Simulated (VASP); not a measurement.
# MgO (Fm-3m) in VASP: settings compared, part 2 of 2

VASP 6.6.1.

## Step 3: Single point, r2SCAN

Contents of POSCAR:

```
MgO
1.0
    0.0000000000      2.1071294686      2.1071294686
    2.1071294686      0.0000000000      2.1071294686
    2.1071294686      2.1071294686      0.0000000000
Mg O
1 1
Direct
    0.0000000000      0.0000000000      0.0000000000
    0.5000000000      0.5000000000      0.5000000000
```

Contents of INCAR.step1:

```
SYSTEM = MgO
  PREC = Accurate
  ENCUT = 660
  ISMEAR = 0
  SIGMA = 0.02
  LREAL = .FALSE.
  LASPH = .TRUE.
  NELM = 120
  NBANDS = 11
  GGA = PE
  ALGO = Normal
  EDIFF = 1E-5
  LWAVE = .TRUE.
  LCHARG = .FALSE.
  GGA_COMPAT = .FALSE.
```

Contents of INCAR.step2:

```
SYSTEM = MgO
  PREC = Accurate
  ENCUT = 660
  EDIFF = 1E-6
  ISMEAR = 0
  SIGMA = 0.02
  LREAL = .FALSE.
  LASPH = .TRUE.
  NELM = 120
  ALGO = Normal
  ISIF = 2
  LWAVE = .FALSE.
  LCHARG = .FALSE.
  METAGGA = R2SCAN
  LMIXTAU = .TRUE.
  NBANDS = 11
  ISTART = 1
  GGA_COMPAT = .FALSE.
```

Contents of KPOINTS:

```
Automatic mesh
0
G
  10 10 10
  0 0 0
```

Potentials or basis: VASP PAW PBE potentials, release 64 (Mg, O).

Started as:

```
$ cat potpaw_PBE.64/Mg/POTCAR potpaw_PBE.64/O/POTCAR > POTCAR
$ cp INCAR.step1 INCAR
$ mpirun -np 1 vasp_std > vasp.out
$ cp INCAR.step2 INCAR
$ mpirun -np 1 vasp_std > vasp.out
```

OUTCAR:

```text
SYSTEM = MgO
   PREC = Accurate
   ENCUT = 660
   EDIFF = 1E-6
   ISMEAR = 0
   LREAL = .FALSE.
   LASPH = .TRUE.
   NELM = 120
   ISIF = 2
   METAGGA = R2SCAN
   ISTART = 1

 ion  position               nearest neighbor table
   1  0.000  0.000  0.000-   2 2.11   2 2.11   2 2.11   2 2.11   2 2.11   2 2.11
   2  0.500  0.500  0.500-   1 2.11   1 2.11   1 2.11   1 2.11   1 2.11   1 2.11

  LATTYP: Found a face centered cubic cell.
 ALAT       =     4.2142589372

  Lattice vectors:

 A1 = (   0.0000000000,   2.1071294686,   2.1071294686)
 A2 = (   2.1071294686,   0.0000000000,   2.1071294686)
 A3 = (   2.1071294686,   2.1071294686,   0.0000000000)

Analysis of symmetry for initial positions (statically):
=====================================================================
 Subroutine PRICEL returns:
 Original cell was already a primitive cell.

 Routine SETGRP: Setting up the symmetry group for a
 face centered cubic supercell.

 Subroutine GETGRP returns: Found 48 space group operations
 (whereof 48 operations were pure point group operations)
 out of a pool of 48 trial point group operations.

The static configuration has the point symmetry O_h .

[... 172 lines left out ...]
      3       2.7612      2.00000
      4       2.7612      2.00000
      5       8.3542      0.00000
      6      19.5913      0.00000
      7      19.5913      0.00000
      8      19.5913      0.00000
      9      23.7341      0.00000
     10      25.4982      0.00000
     11      25.4982      0.00000
[... 309 lines left out ...]
 k-point    24 :       0.4000    0.3000    0.0000
  band No.  band energies     occupation
      1     -14.2279      2.00000
      2      -0.8093      2.00000
      3       1.4457      2.00000
      4       1.6588      2.00000
      5      13.3303      0.00000
      6      13.9002      0.00000
      7      17.5194      0.00000
      8      22.2137      0.00000
      9      22.4352      0.00000
     10      29.0303      0.00000
     11      31.2041      0.00000

 [... further k-points ...]

------------------------ aborting loop because EDIFF is reached ----------------------------------------

  FORCE on cell =-STRESS in cart. coord.  units (eV):
  Direction    XX          YY          ZZ          XY          YZ          ZX
  --------------------------------------------------------------------------------------
  -------------------------------------------------------------------------------------
  Total       -0.3029579     -0.3029579     -0.3029579      0.0000000      0.0000000      0.0000000
  in kB      -25.9411476    -25.9411476    -25.9411476      0.0000000      0.0000000      0.0000000
  external PRESSURE =     -25.9411476 kB  Pullay stress =       0.0000000 kB

 VOLUME and BASIS-vectors are now :
 -----------------------------------------------------------------------------
  energy-cutoff  :      660.00
  volume of cell :       18.71
      direct lattice vectors                 reciprocal lattice vectors
     0.000000000  2.107129469  2.107129469    -0.237289643  0.237289643  0.237289643
     2.107129469  0.000000000  2.107129469     0.237289643 -0.237289643  0.237289643
     2.107129469  2.107129469  0.000000000     0.237289643  0.237289643 -0.237289643

 POSITION                                       TOTAL-FORCE (eV/Angst)
 -----------------------------------------------------------------------------------
      0.00000      0.00000      0.00000        -0.000000     -0.000000     -0.000000
      2.10713      2.10713      2.10713         0.000000      0.000000      0.000000
 -----------------------------------------------------------------------------------
    total drift:                                0.000000      0.000000      0.000000

  FREE ENERGIE OF THE ION-ELECTRON SYSTEM (eV)
  ---------------------------------------------------
  free  energy   TOTEN  =       -16.1661231206 eV

  energy  without entropy=      -16.1661231206  energy(sigma->0) =      -16.16612312
```

OUTCAR.step1:

```text
SYSTEM = MgO
   PREC = Accurate
   ENCUT = 660
   ISMEAR = 0
   LREAL = .FALSE.
   LASPH = .TRUE.
[... 558 lines left out ...]
      0.00000      0.00000      0.00000        -0.000000     -0.000000      0.000000
      2.10713      2.10713      2.10713         0.000000      0.000000     -0.000000
 -----------------------------------------------------------------------------------
    total drift:                                0.000000      0.000000      0.000000

  FREE ENERGIE OF THE ION-ELECTRON SYSTEM (eV)
  ---------------------------------------------------
  free  energy   TOTEN  =       -11.9120786742 eV

  energy  without entropy=      -11.9120786742  energy(sigma->0) =      -11.91207867
```

OSZICAR.step1:

```text
N       E                     dE             d eps       ncg     rms          rms(c)
DAV:   1     0.210863221411E+02    0.21086E+02   -0.50455E+03  1122   0.780E+02
DAV:   2    -0.126220368875E+02   -0.33708E+02   -0.32559E+02  1192   0.154E+02
DAV:   3    -0.134670778594E+02   -0.84504E+00   -0.84417E+00  1254   0.213E+01
DAV:   4    -0.134693677692E+02   -0.22899E-02   -0.22899E-02  1139   0.123E+00
DAV:   5    -0.134693750154E+02   -0.72462E-05   -0.72462E-05  1202   0.685E-02    0.721E+00
DAV:   6    -0.119308033575E+02    0.15386E+01   -0.87486E+00  1073   0.163E+01    0.223E+00
DAV:   7    -0.119178841541E+02    0.12919E-01   -0.55660E-02  1124   0.216E+00    0.135E+00
DAV:   8    -0.119125062914E+02    0.53779E-02   -0.28770E-02  1088   0.193E+00    0.243E-01
DAV:   9    -0.119121141582E+02    0.39213E-03   -0.57204E-04  1169   0.169E-01    0.139E-01
DAV:  10    -0.119120779163E+02    0.36242E-04   -0.56825E-04  1133   0.178E-01    0.935E-03
DAV:  11    -0.119120786742E+02   -0.75783E-06   -0.27960E-06   637   0.150E-02
   1 F= -.11912079E+02 E0= -.11912079E+02  d E =-.434879E-27
```

It took 69 s on 1 thread of Intel Xeon 8481C, shared host; peak memory 0.17 GiB.

What came out:

* Free energy: -16.1661 eV
* Pressure: -2.6 GPa
* Band gap on the k mesh: 5.59 eV

Caveat: the PAW data sets were made with another functional, which shifts forces and pressure a little.
